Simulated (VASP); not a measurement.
# TiAl4 in VASP: further runs

The runs below take TiAl4 through single point, with PBE.

Everything below comes from runs of VASP 6.6.1. Logs are shortened: lines on timing, memory, paths and dates and some standing lists are left out, and cuts for length are marked.

**1. The cell of the first run**

The cell holds a sheet with vacuum, 5 atoms: a = 4.411 Å, b = 4.411 Å, c = 32.649 Å, α = 90.00°, β = 90.00°, γ = 120.00°.

**2. Single point, PBE**

INCAR reads:

```
SYSTEM = TiAl4
PREC = Accurate
ENCUT = 520
EDIFF = 1E-7
ISMEAR = 0
SIGMA = 0.1
LREAL = .False.
LASPH = .True.
NELM = 80
ALGO = Normal
ISIF = 2
LWAVE = .False.
LCHARG = .False.
LDIPOL = .True.
IDIPOL = 3
DIPOL = 0.5 0.5 0.291
GGA = PE
NBANDS = 20
```

KPOINTS reads:

```
regular mesh
0
Gamma
  12 12 1
  0 0 0
```

POSCAR reads:

```
TiAl4
1.0
    4.4111777359     -0.0000000030      0.0000000000
   -2.2055888654      3.8201919814      0.0000000000
    0.0000000000      0.0000000000     32.6493366400
Ti Al
1 4
Direct
    0.0000000000      0.0000000000      0.2909706897
    0.3333333333      0.6666666667      0.2485569701
    0.6666666667      0.3333333333      0.2485569701
    0.3333333333      0.6666666667      0.3333844093
    0.6666666667      0.3333333333      0.3333844093
```

Potentials or basis: VASP PAW PBE potentials, release 64 (Ti_sv, Al).

Started as:

```bash
$ cat potpaw_PBE.64/Ti_sv/POTCAR potpaw_PBE.64/Al/POTCAR > POTCAR
$ mpirun -np 1 vasp_std > vasp.out
```

OUTCAR:

```text
SYSTEM = TiAl4
   PREC = Accurate
   ENCUT = 520
   EDIFF = 1E-7
   ISMEAR = 0
   LREAL = .False.
   LASPH = .True.
   NELM = 80
   ISIF = 2
   GGA = PE

 ion  position               nearest neighbor table
   1  0.000  0.000  0.291-   4 2.90   5 2.90   2 2.90   3 2.90   5 2.90   4 2.90   2 2.90   3 2.90
                             4 2.90   5 2.90   3 2.90   2 2.90
   2  0.333  0.667  0.249-   3 2.55   3 2.55   3 2.55   4 2.77   1 2.90   1 2.90   1 2.90
   3  0.667  0.333  0.249-   2 2.55   2 2.55   2 2.55   5 2.77   1 2.90   1 2.90   1 2.90
   4  0.333  0.667  0.333-   5 2.55   5 2.55   5 2.55   2 2.77   1 2.90   1 2.90   1 2.90
   5  0.667  0.333  0.333-   4 2.55   4 2.55   4 2.55   3 2.77   1 2.90   1 2.90   1 2.90

  LATTYP: Found a hexagonal cell.
 ALAT       =     4.4111777359
 C/A-ratio  =     7.4015010491

  Lattice vectors:

 A1 = (   4.4111777359,  -0.0000000030,   0.0000000000)
 A2 = (  -2.2055888654,   3.8201919814,   0.0000000000)
 A3 = (   0.0000000000,   0.0000000000,  32.6493366400)

Analysis of symmetry for initial positions (statically):
=====================================================================
 Subroutine PRICEL returns:
 Original cell was already a primitive cell.

 Routine SETGRP: Setting up the symmetry group for a
 hexagonal supercell.

 Subroutine GETGRP returns: Found 24 space group operations
 (whereof 12 operations were pure point group operations)
 out of a pool of 24 trial point group operations.

The static configuration has the point symmetry C_6v.
 The point group associated with its full space group is D_6h.

Analysis of symmetry for dynamics (positions and initial velocities):
=====================================================================
 Subroutine PRICEL returns:
 Original cell was already a primitive cell.

 Routine SETGRP: Setting up the symmetry group for a
 hexagonal supercell.

 Subroutine GETGRP returns: Found 24 space group operations
 (whereof 12 operations were pure point group operations)
 out of a pool of 24 trial point group operations.

The dynamic configuration has the point symmetry C_6v.
 The point group associated with its full space group is D_6h.

 Subroutine INISYM returns: Found 24 space group operations
 (whereof 12 operations are pure point group operations),
 and found     1 'primitive' translations

----------------------------------------------------------------------------------------

                                     Primitive cell

  volume of cell :     550.1918

  direct lattice vectors                    reciprocal lattice vectors
     4.411177736 -0.000000003  0.000000000     0.226696828  0.130883474  0.000000000
    -2.205588865  3.820191981  0.000000000     0.000000000  0.261766949  0.000000000
     0.000000000  0.000000000 32.649336640     0.000000000  0.000000000  0.030628494

  length of vectors
     4.411177736  4.411177736 32.649336640     0.261766949  0.261766949  0.030628494

  position of ions in fractional coordinates (direct lattice)
     0.000000000  0.000000000  0.290970690
     0.333333333  0.666666667  0.248556970
     0.666666667  0.333333333  0.248556970
     0.333333333  0.666666667  0.333384409
     0.666666667  0.333333333  0.333384409

  ion indices of the primitive-cell ions
   primitive index   ion index
                 1           1
                 2           2
                 3           3
                 4           4
                 5           5

----------------------------------------------------------------------------------------

 KPOINTS: regular mesh

Automatic generation of k-mesh.
 Grid dimensions read from file:
 generate k-points for:   12   12    1

 Generating k-lattice:

  Cartesian coordinates                     Fractional coordinates (reciprocal lattice)
     0.018891402  0.010906956  0.000000000     0.083333333  0.000000000  0.000000000
     0.000000000  0.021813912  0.000000000     0.000000000  0.083333333  0.000000000
     0.000000000  0.000000000  0.030628494     0.000000000  0.000000000  1.000000000

  Length of vectors
     0.021813912  0.021813912  0.030628494

  Shift w.r.t. Gamma in fractional coordinates (k-lattice)
     0.000000000  0.000000000  0.000000000

 Subroutine IBZKPT returns following result:
 ===========================================

 Found     19 irreducible k-points:

 Following reciprocal coordinates:
            Coordinates               Weight
  0.000000  0.000000  0.000000      1.000000
  0.083333  0.000000  0.000000      6.000000
  0.166667  0.000000  0.000000      6.000000
  0.250000  0.000000  0.000000      6.000000
  0.333333  0.000000  0.000000      6.000000
  0.416667 -0.000000  0.000000      6.000000
[... 11 lines left out ...]
  0.333333  0.250000  0.000000     12.000000
  0.333333  0.333333  0.000000      2.000000
   k-points           NKPTS =     19   k-points in BZ     NKDIM =     19   number of bands    NBANDS=     20
   number of dos      NEDOS =    301   number of ions     NIONS =      5
   total plane-waves  NPLWV = 324000
   dimension x,y,z NGX =    36 NGY =   36 NGZ =  250
   dimension x,y,z NGXF=    72 NGYF=   72 NGZF=  500
   ions per type =               1   4
   NGX,Y,Z   is equivalent  to a cutoff of  13.57, 13.57, 12.73 a.u.
   NGXF,Y,Z  is equivalent  to a cutoff of  27.13, 27.13, 25.46 a.u.
 SYSTEM =  TiAl4
   PREC   = accura    normal or accurate (medium, high low for compatibility)
   ISTART =      0    job   : 0-new  1-cont  2-samecut
   ICHARG =      2    charge: 1-file 2-atom 10-const
   ISPIN  =      1    spin polarized calculation?
   LNONCOLLINEAR =      F non collinear calculations
   LSORBIT =      F    spin-orbit coupling
   LASPH  =      T    aspherical Exc in radial PAW
   ENCUT  =  520.0 eV  38.22 Ry    6.18 a.u.   8.20  8.20 60.71*2*pi/ulx,y,z
   NELM   =     80;   NELMIN=  2; NELMDL= -5     # of ELM steps
   EDIFF  = 0.1E-06   stopping-criterion for ELM
   LREAL  =      F    real-space projection
   EDIFFG = 0.1E-05   stopping-criterion for IOM
   NSW    =      0    number of steps for IOM
   IBRION =     -1    ionic relax: 0-MD 1-quasi-New 2-CG
   NFREE  =      0    steps in history (QN), initial steepest desc. (CG)
   ISIF   =      2    stress and relaxation
   ISYM   =      2    0-nonsym 1-usesym 2-fastsym
   POTIM  = 0.5000    time-step for ionic-motion
   TEBEG  =    0.0;   TEEND  =   0.0 temperature during run
   PSTRESS=    0.0 pullay stress
   NELECT =      24.0000    total number of electrons
   NUPDOWN=      -1.0000    fix difference up-down
   EMIN   =  10.00;   EMAX   =-10.00  energy-range for DOS
   EFERMI =   0.00;   METHOD = LEGACY
   ISMEAR =     0;   SIGMA  =   0.10  broadening in eV -4-tet -1-fermi 0-gaus
   EFERMI_NEDOS =   21; number of points for ismear=-14 and -15
   IALGO  =     38    algorithm
   IMIX   =      4    mixing-type and parameters
     AMIX     =   0.40;   BMIX     =  1.00
     AMIX_MAG =   1.60;   BMIX_MAG =  1.00
  volume/ion in A,a.u.               =     110.04       742.58
  Fermi-wavevector in a.u.,A,eV,Ry     =   0.576289  1.089029  4.518622  0.332109
  Thomas-Fermi vector in A             =   1.618729
   LORBIT       =      0    0 simple, 1 ext, 2 COOP (PROOUT), +10 PAW based schemes
   GGA     = PE    functional components
   LHFCALC =     F    Hartree Fock is set to
   AEXX    =    0.0000 exact exchange contribution
   IVDW    =     0    specifies the selected vdW correction
   LEPSILON=     F    determine dielectric tensor
   LRPA    =     F    only Hartree local field effects (RPA)
 non-spin polarized calculation
 Gauss-broadening in eV      SIGMA  =   0.10
  energy-cutoff  :      520.00
  volume of cell :      550.19
 maximum number of plane-waves:     14851
 NGX is ok and might be reduce to    36
   NGX = 17   NGY = 17   NGZ =121

 dipolmoment           0.000000      0.000000     -0.000001 electrons x Angstroem

 number of electron      23.9999998 magnetization

 dipolmoment           0.000000      0.000000      0.000000 electrons x Angstroem

 Free energy of the ion-electron system (eV)
  ---------------------------------------------------
  ext. energy  EPLUGINS =         0.00000000
  ---------------------------------------------------
  free energy    TOTEN  =       -21.35203634 eV

  energy without entropy =      -21.33517823  energy(sigma->0) =      -21.34360728

 E-fermi :  -1.8826     XC(G=0):  -2.1299

 val. band max:       -1.8908002976   @ k =   0.3333   0.3333   0.0000
 cond. band min:      -1.8805166290   @ k =   0.2500   0.1667   0.0000
 fundamental gap:      0.0102836685
 Fermi energy:        -1.8825595933

 k-point     1 :       0.0000    0.0000    0.0000
  band No.  band energies     occupation
      1     -59.3374      2.00000
      2     -35.7056      2.00000
      3     -35.5482      2.00000
      4     -35.5482      2.00000
      5     -11.3308      2.00000
      6      -8.8050      2.00000
[... 12 lines left out ...]
     19       0.6621      0.00000
     20       0.6621      0.00000

 k-point     2 :       0.0833    0.0000    0.0000
  band No.  band energies     occupation
      1     -59.3374      2.00000
      2     -35.7055      2.00000
      3     -35.5487      2.00000
      4     -35.5484      2.00000
      5     -11.2600      2.00000
      6      -8.7488      2.00000
[... 12 lines left out ...]
     19       0.8403      0.00000
     20       1.0170      0.00000

 k-point     3 :       0.1667    0.0000    0.0000
  band No.  band energies     occupation
      1     -59.3373      2.00000
      2     -35.7053      2.00000
      3     -35.5501      2.00000
      4     -35.5487      2.00000
      5     -11.0498      2.00000
      6      -8.5817      2.00000
[... 12 lines left out ...]
     19       0.7812      0.00000
     20       1.7271      0.00000

 k-point     4 :       0.2500    0.0000    0.0000
  band No.  band energies     occupation
      1     -59.3373      2.00000
      2     -35.7051      2.00000
      3     -35.5520      2.00000
      4     -35.5492      2.00000
      5     -10.7065      2.00000
      6      -8.3098      2.00000
[... 12 lines left out ...]
     19       0.5389      0.00000
     20       1.7187      0.00000

 k-point     5 :       0.3333    0.0000    0.0000
  band No.  band energies     occupation
      1     -59.3372      2.00000
      2     -35.7049      2.00000
      3     -35.5539      2.00000
      4     -35.5497      2.00000
      5     -10.2438      2.00000
      6      -7.9499      2.00000
[... 12 lines left out ...]
     19       0.9775      0.00000
     20       1.3759      0.00000
[... 238 lines left out ...]
      6      -8.3733      2.00000
[... 12 lines left out ...]
     19       2.0598      0.00000
     20       2.2150      0.00000

 k-point    17 :       0.2500    0.2500    0.0000
  band No.  band energies     occupation
      1     -59.3371      2.00000
      2     -35.7046      2.00000
      3     -35.5544      2.00000
      4     -35.5515      2.00000
      5      -9.5666      2.00000
      6      -7.7543      2.00000
[... 12 lines left out ...]
     19       1.7332      0.00000
     20       2.1403      0.00000

 k-point    18 :       0.3333    0.2500    0.0000
  band No.  band energies     occupation
      1     -59.3371      2.00000
      2     -35.7045      2.00000
      3     -35.5545      2.00000
      4     -35.5523      2.00000
      5      -9.0537      2.00000
      6      -8.2566      2.00000
[... 12 lines left out ...]
     19       2.1183      0.00000
     20       2.3081      0.00000

 k-point    19 :       0.3333    0.3333    0.0000
  band No.  band energies     occupation
      1     -59.3371      2.00000
      2     -35.7045      2.00000
      3     -35.5536      2.00000
      4     -35.5536      2.00000
      5      -8.6130      2.00000
      6      -8.6130      2.00000
[... 12 lines left out ...]
     19       2.5206      0.00000
     20       2.5206      0.00000

------------------------ aborting loop because EDIFF is reached ----------------------------------------

 vacuum level on the upper side and lower side of the slab       (xc-potential included)        -0.007        -0.006

  FORCE on cell =-STRESS in cart. coord.  units (eV):
  Direction    XX          YY          ZZ          XY          YZ          ZX
  --------------------------------------------------------------------------------------
  -------------------------------------------------------------------------------------
  Total       -0.0041386     -0.0041386     -0.0083381      0.0000000     -0.0000000      0.0000000
  in kB       -0.0120518     -0.0120518     -0.0242807      0.0000000     -0.0000000      0.0000000
  external PRESSURE =      -0.0161281 kB  Pullay stress =       0.0000000 kB

 VOLUME and BASIS-vectors are now :
 -----------------------------------------------------------------------------
  energy-cutoff  :      520.00
  volume of cell :      550.19
      direct lattice vectors                 reciprocal lattice vectors
     4.411177736 -0.000000003  0.000000000     0.226696828  0.130883474  0.000000000
    -2.205588865  3.820191981  0.000000000     0.000000000  0.261766949  0.000000000
     0.000000000  0.000000000 32.649336640     0.000000000  0.000000000  0.030628494

 POSITION                                       TOTAL-FORCE (eV/Angst)
 -----------------------------------------------------------------------------------
      0.00000      0.00000      9.50000        -0.000000     -0.000000      0.000000
      0.00000      2.54679      8.11522        -0.000000      0.000000     -0.000123
      2.20559      1.27340      8.11522         0.000000      0.000000     -0.000123
      0.00000      2.54679     10.88478        -0.000000     -0.000000      0.000123
      2.20559      1.27340     10.88478         0.000000     -0.000000      0.000123
 -----------------------------------------------------------------------------------
    total drift:                                0.000000      0.000000      0.000006

  FREE ENERGIE OF THE ION-ELECTRON SYSTEM (eV)
  ---------------------------------------------------
  free  energy   TOTEN  =       -21.3520363353 eV

  energy  without entropy=      -21.3351782307  energy(sigma->0) =      -21.34360728

 vacuum level on the upper side and lower side of the slab         1.824         1.825
```

Run time: 8.6 min. Hardware: 1 thread of Intel Xeon Platinum 8259CL at 2.50GHz (Skylake/Cascade Lake), shared host; peak memory 0.76 GiB.

What came out:

| Property | Result |
| --- | --- |
| Free energy | -21.3520 eV |
| Band gap on the k mesh | zero (band 12 reaches -1.44 eV, above the bottom of band 13 at -2.05 eV) |

**3. Single point, PBE**

INCAR reads:

```
PREC = Accurate
ENCUT = 520
EDIFF = 1E-6
ISMEAR = 0
SIGMA = 0.1
LREAL = F
LASPH = T
NELM = 60
ALGO = Normal
ISIF = 2
LWAVE = F
LCHARG = F
LDIPOL = T
IDIPOL = 3
DIPOL = 0.5 0.5 0.291
GGA = PE
NBANDS = 20
```

KPOINTS reads:

```
regular mesh
0
Gamma
  12 12 1
```

POSCAR reads:

```
TiAl4
1.0
    4.4100566745     -0.0000000030      0.0000000000
   -2.2050283347      3.8192211137      0.0000000000
    0.0000000000      0.0000000000     32.6493366400
Ti Al
1 4
Direct
    0.0000000000      0.0000000000      0.2909706897
    0.3333333333      0.6666666667      0.2486159044
    0.6666666667      0.3333333333      0.2486159044
    0.3333333333      0.6666666667      0.3333254750
    0.6666666667      0.3333333333      0.3333254750
```

Potentials or basis: VASP PAW PBE potentials, release 64 (Ti_sv, Al).

Started as:

```bash
$ cat potpaw_PBE.64/Ti_sv/POTCAR potpaw_PBE.64/Al/POTCAR > POTCAR
$ mpirun -np 1 vasp_std > vasp.out
```

Wall time 7.5 min (1 thread of Intel Xeon Platinum 8259CL at 2.50GHz (Skylake/Cascade Lake), shared host); peak memory 0.76 GiB.

Results (log left out):

```yaml
Free_energy: -21.3520 eV
Largest_force: 0.014 eV/Å
Band_gap_on_the_k_mesh: zero (band 12 reaches -1.45 eV, above the bottom of band 13 at -2.05 eV)
```

Forces on the atoms (eV/Å):
```
Ti   0.000  0.000  0.000
Al   0.000  0.000 -0.014
Al   0.000  0.000 -0.014
Al   0.000  0.000  0.014
Al   0.000  0.000  0.014
```

Levels at points of the mesh, in eV from the Fermi level:
```
           k point  band 9  band 10  band 11  band 12  band 13  band 14  band 15  band 16
(0.00, 0.00, 0.00)   -2.48    -0.58    -0.58     0.05     0.81     0.81     0.91     0.91
(0.50, 0.00, 0.00)   -2.33    -1.82    -1.79    -1.10    -0.16     0.19     0.60     1.13
```
